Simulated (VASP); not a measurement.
# K (Im-3m) in VASP: a series of runs, part 2 of 2

VASP 6.6.1.

## (4) Relaxation of cell and atoms, PBEsol, target pressure 20 GPa, at which the enthalpy is minimised

This run uses another cell than the first one, of 71.32 Å³/atom.

INCAR

```
SYSTEM = K
ALGO = Normal
EDIFF = 1E-7
EDIFFG = -0.01
ENCUT = 500
GGA = PS
GGA_COMPAT = .False.
IBRION = 2
ISIF = 3
ISMEAR = -1
LASPH = .True.
LCHARG = .False.
LREAL = .False.
LWAVE = .False.
NELM = 120
NELMIN = 4
NSW = 80
PREC = Accurate
PSTRESS = 200.0
SIGMA = 0.1
```

KPOINTS

```
k-points
0
Gamma
  7 7 7
  0 0 0
```

POSCAR

```
K
1.0
   -2.6125000000      2.6125000000      2.6125000000
    2.6125000000     -2.6125000000      2.6125000000
    2.6125000000      2.6125000000     -2.6125000000
K
1
Direct
    0.0000000000      0.0000000000      0.0000000000
```

Potentials or basis: VASP PAW PBE potentials, release 64 (K_sv).

Run with:

```console
$ cat potpaw_PBE.64/K_sv/POTCAR > POTCAR
$ mpirun -np 1 vasp_std > vasp.out
```

OUTCAR:

```text
SYSTEM = K
   EDIFF = 1E-7
   EDIFFG = -0.01
   ENCUT = 500
   GGA = PS
   IBRION = 2
   ISIF = 3
   ISMEAR = -1
   LASPH = .True.
   LREAL = .False.
   NELM = 120
   NELMIN = 4
   NSW = 80
   PREC = Accurate
   PSTRESS = 200.0

 ion  position               nearest neighbor table
   1  0.000  0.000  0.000-

  LATTYP: Found a body centered cubic cell.
 ALAT       =     5.2250000000

  Lattice vectors:

 A1 = (  -2.6125000000,   2.6125000000,   2.6125000000)
 A2 = (   2.6125000000,  -2.6125000000,   2.6125000000)
 A3 = (   2.6125000000,   2.6125000000,  -2.6125000000)

Analysis of symmetry for initial positions (statically):
[... 165 lines left out ...]
  free energy    TOTEN  =        -1.14810563 eV

  energy without entropy =       -1.12325824  energy(sigma->0) =       -1.13568194

 E-fermi :  -0.1031     XC(G=0):  -5.7733

 val. band max:       -0.1794574041   @ k =  -0.2857   0.4286   0.1429
 cond. band min:       0.0235323632   @ k =  -0.4286   0.4286   0.1429
 fundamental gap:      0.2029897674
 Fermi energy:        -0.1031106072
[... 551 lines left out ...]
  energy  without entropy=        0.3568855749  energy(sigma->0) =        0.33892302

  enthalpy is  TOTEN    =         3.5384812538 eV   P V=        3.2175207799

[... ionic steps 4 to 14 ...]

--------------------------------------- Ionic step       15  -------------------------------------------

 number of electron       9.0000000 magnetization

------------------------ aborting loop because EDIFF is reached ----------------------------------------
[... 69 lines left out ...]
--------------------------------------- Ionic step       17  -------------------------------------------

 number of electron       9.0000000 magnetization

 Free energy of the ion-electron system (eV)
  ---------------------------------------------------
  ext. energy  EPLUGINS =         0.00000000
  ---------------------------------------------------
  free energy    TOTEN  =         0.20065708 eV

  energy without entropy =        0.23462496  energy(sigma->0) =        0.21764102

 E-fermi :   3.6239     XC(G=0):  -8.9999

 val. band max:        3.2732406458   @ k =   0.2857   0.1429   0.0000
 cond. band min:       3.6331651176   @ k =  -0.2857   0.2857   0.2857
 fundamental gap:      0.3599244719
 Fermi energy:         3.6239461121
[... 250 lines left out ...]
  energy  without entropy=        0.2346249598  energy(sigma->0) =        0.21764102

  enthalpy is  TOTEN    =         3.5340211964 eV   P V=        3.3333641144

 reached required accuracy - stopping structural energy minimisation
```

Run time: 1.7 min. Hardware: 1 thread of Intel Xeon 8481C, shared host; peak memory 0.23 GiB.

What came out:

```yaml
Free_energy: 0.2007 eV
Relaxed_volume: 26.70 Å³/atom
Relaxed_cell: a = 3.261 Å, b = 3.261 Å, c = 3.261 Å, α = 109.47°, β = 109.47°, γ = 109.47°
Space_group_after_relaxing_to_0.1_Å: Im-3m (No. 229)
Energy_change_on_relaxing_the_run_minimises_the_enthalpy: +1348.8 meV/atom
Ionic_steps: 17
Pressure_after_relaxing: 20.0 GPa
Band_gap_on_the_k_mesh: zero (an odd number of electrons rules out a gap without spin polarisation)
```

The path:
| step | energy change (eV) | largest force (eV/Å) | pressure (GPa) | volume (Å³) |
| --- | --- | --- | --- | --- |
| 1 | 0.0000 | 0.0000 | -0.03 | 71.32 |
| 2 | 4.3527 | 0.0000 | 66.59 | 13.20 |
| 3 | 1.4691 | 0.0000 | 21.57 | 25.78 |
| 4 | 1.3557 | 0.0000 | 20.07 | 26.65 |
| 5 | 1.2794 | 0.0000 | 19.04 | 27.27 |
| 6 | 1.2807 | 0.0000 | 19.06 | 27.26 |
| 7 | 1.2845 | 0.0000 | 19.11 | 27.23 |
| 8 | 1.2846 | 0.0000 | 19.11 | 27.23 |
| 9 | 1.2847 | 0.0000 | 19.11 | 27.23 |
| 10 | 1.2850 | 0.0000 | 19.12 | 27.23 |
| 11 | 1.2855 | 0.0000 | 19.13 | 27.22 |
| 12 | 1.2864 | 0.0000 | 19.14 | 27.21 |
| 13 | 1.2884 | 0.0000 | 19.18 | 27.20 |
| 14 | 1.2924 | 0.0000 | 19.22 | 27.16 |
| 15 | 1.3004 | 0.0000 | 19.33 | 27.10 |
| 16 | 1.3164 | 0.0000 | 19.54 | 26.97 |
| 17 | 1.3488 | 0.0000 | 19.98 | 26.70 |

Final structure:
```
K
1.0
    -1.88293    1.88293    1.88293
     1.88293   -1.88293    1.88293
     1.88293    1.88293   -1.88293
K
1
Direct
  0.00000 0.00000 0.00000
```

Caveat: the cell is relaxed towards a set pressure, so the run minimises the enthalpy, not the energy; the volume moved by over 15 % at a fixed basis, so the end points are rough; the PAW data sets were made with another functional, which shifts forces and pressure a little.

## (5) Single point, PBEsol

This run uses another cell than the first one, of 71.32 Å³/atom.

INCAR

```
SYSTEM = K
  ALGO = Normal
  EDIFF = 1E-6
  ENCUT = 500
  GGA = PS
  GGA_COMPAT = .FALSE.
  ISIF = 2
  ISMEAR = -1
  LASPH = .TRUE.
  LCHARG = .TRUE.
  LELF = .TRUE.
  LREAL = .FALSE.
  LVHAR = .TRUE.
  LWAVE = .FALSE.
  NBANDS = 10
  NELM = 120
  PREC = Accurate
  SIGMA = 0.1
```

KPOINTS

```
k-points
0
G
  7 7 7
  0 0 0
```

POSCAR is that of step 4.

Potentials or basis: VASP PAW PBE potentials, release 64 (K_sv).

Run with:

```console
$ cat potpaw_PBE.64/K_sv/POTCAR > POTCAR
$ mpirun -np 1 vasp_std > vasp.out
```

OUTCAR:

```text
SYSTEM = K
   EDIFF = 1E-6
   ENCUT = 500
   GGA = PS
   ISIF = 2
   ISMEAR = -1
   LASPH = .TRUE.
   LREAL = .FALSE.
   NELM = 120
   PREC = Accurate

 ion  position               nearest neighbor table
   1  0.000  0.000  0.000-

  LATTYP: Found a body centered cubic cell.
 ALAT       =     5.2250000000

  Lattice vectors:

 A1 = (  -2.6125000000,   2.6125000000,   2.6125000000)
 A2 = (   2.6125000000,  -2.6125000000,   2.6125000000)
 A3 = (   2.6125000000,   2.6125000000,  -2.6125000000)

Analysis of symmetry for initial positions (statically):
=====================================================================
 Subroutine PRICEL returns:
 Original cell was already a primitive cell.

 Routine SETGRP: Setting up the symmetry group for a
 body centered cubic supercell.

 Subroutine GETGRP returns: Found 48 space group operations
 (whereof 48 operations were pure point group operations)
 out of a pool of 48 trial point group operations.

The static configuration has the point symmetry O_h .

[... 156 lines left out ...]
 cond. band min:       0.0235352352   @ k =  -0.4286   0.4286   0.1429
 fundamental gap:      0.2029895214
 Fermi energy:        -0.1031078289

 k-point     1 :       0.0000    0.0000    0.0000
  band No.  band energies     occupation
      1     -32.0743      2.00000
      2     -15.5818      2.00000
      3     -15.5818      2.00000
      4     -15.5818      2.00000
      5      -2.3031      2.00000
      6       4.2253      0.00000
      7       4.2253      0.00000
      8       4.2253      0.00000
      9       5.1648      0.00000
     10       5.1648      0.00000
[... 235 lines left out ...]
 k-point    20 :      -0.4286    0.4286    0.4286
  band No.  band energies     occupation
      1     -32.0660      2.00000
      2     -15.6364      2.00000
      3     -15.6340      2.00000
      4     -15.6340      2.00000
      5       1.2582      0.00000
      6       1.6610      0.00000
      7       3.4188      0.00000
      8       3.4188      0.00000
      9       3.4357      0.00000
     10       6.1754      0.00000

------------------------ aborting loop because EDIFF is reached ----------------------------------------

  FORCE on cell =-STRESS in cart. coord.  units (eV):
  Direction    XX          YY          ZZ          XY          YZ          ZX
  --------------------------------------------------------------------------------------
  -------------------------------------------------------------------------------------
  Total       -0.0125497     -0.0125497     -0.0125497      0.0000000      0.0000000      0.0000000
  in kB       -0.2819127     -0.2819127     -0.2819127      0.0000000      0.0000000      0.0000000
  external PRESSURE =      -0.2819127 kB  Pullay stress =       0.0000000 kB

 VOLUME and BASIS-vectors are now :
 -----------------------------------------------------------------------------
  energy-cutoff  :      500.00
  volume of cell :       71.32
      direct lattice vectors                 reciprocal lattice vectors
    -2.612500000  2.612500000  2.612500000     0.000000000  0.191387560  0.191387560
     2.612500000 -2.612500000  2.612500000     0.191387560  0.000000000  0.191387560
     2.612500000  2.612500000 -2.612500000     0.191387560  0.191387560  0.000000000

 POSITION                                       TOTAL-FORCE (eV/Angst)
 -----------------------------------------------------------------------------------
      0.00000      0.00000      0.00000         0.000000      0.000000     -0.000000
 -----------------------------------------------------------------------------------
    total drift:                               -0.000000      0.000000      0.000000

  FREE ENERGIE OF THE ION-ELECTRON SYSTEM (eV)
  ---------------------------------------------------
  free  energy   TOTEN  =        -1.1481056976 eV

  energy  without entropy=       -1.1232583302  energy(sigma->0) =       -1.13568201
```

OSZICAR:

```text
N       E                     dE             d eps       ncg     rms          rms(c)
DAV:   1     0.468246203836E+02    0.46825E+02   -0.35157E+03   400   0.671E+02
DAV:   2     0.552015354300E+00   -0.46273E+02   -0.45445E+02   432   0.185E+02
DAV:   3    -0.109466510392E+01   -0.16467E+01   -0.16415E+01   610   0.286E+01
DAV:   4    -0.114858231114E+01   -0.53917E-01   -0.53745E-01   538   0.410E+00
DAV:   5    -0.115045521260E+01   -0.18729E-02   -0.18723E-02   612   0.518E-01    0.201E+00
DAV:   6    -0.114852653262E+01    0.19287E-02   -0.35863E-03   594   0.412E-01    0.130E+00
DAV:   7    -0.114808095128E+01    0.44558E-03   -0.61044E-03   580   0.494E-01    0.892E-02
DAV:   8    -0.114809119736E+01   -0.10246E-04   -0.48662E-04   556   0.233E-01    0.278E-02
DAV:   9    -0.114810742310E+01   -0.16226E-04   -0.20295E-05   518   0.403E-02    0.161E-02
DAV:  10    -0.114810601482E+01    0.14083E-05   -0.71684E-06   582   0.211E-02    0.326E-03
DAV:  11    -0.114810569759E+01    0.31724E-06   -0.97781E-08   294   0.293E-03
   1 F= -.11481057E+01 E0= -.11356820E+01  d E =-.248474E-01
```

Wall time 8.3 s (1 thread of Intel Xeon 8481C, shared host); peak memory 0.19 GiB.

What came out:

| Quantity | Value |
| --- | --- |
| Free energy | -1.1481 eV |
| Pressure | 0.0 GPa |
| Band gap on the k mesh | zero (an odd number of electrons rules out a gap without spin polarisation) |

Levels at points of the mesh, in eV from the Fermi level:
```tsv
k point	band 3	band 4	band 5	band 6	band 7	band 8
(0.00, 0.00, 0.00)	-15.48	-15.48	-2.20	4.33	4.33	4.33
```

Caveat: the PAW data sets were made with another functional, which shifts forces and pressure a little.

## (6) The runs side by side

| task | cell | gap on the mesh (eV) | pressure (GPa) |
| --- | --- | --- | --- |
| single point | a = 3.028 Å, angles 109.5°, 1 atom | none | 30.3 |
| relaxation of cell and atoms | relaxed to 10 GPa from a = 4.525 Å, angles 109.5°, 1 atom | none | 10.0 |
| relaxation of cell and atoms | relaxed to 20 GPa from a = 4.525 Å, angles 109.5°, 1 atom | none | 20.0 |
| single point | a = 4.525 Å, angles 109.5°, 1 atom | none | 0.0 |

Alike in all rows: level PBEsol; potentials or basis VASP PAW PBE potentials, release 64 (K_sv); no spin polarisation; k mesh 7 × 7 × 7; cutoff (eV) 500; smearing fermi-dirac 0.1 eV.

Caveats: some runs use coarse meshes; the PAW data sets were made with another functional, which shifts forces and pressure a little; the cell is relaxed towards a set pressure, so the run minimises the enthalpy, not the energy (at least some runs); the volume moved by over 15 % at a fixed basis, so the end points are rough (at least some runs).

Total energies depend on the potentials used, so only differences within one code and one set of settings carry meaning.

The gap in the log of VASP goes by the Fermi energy; the results here count the filled bands.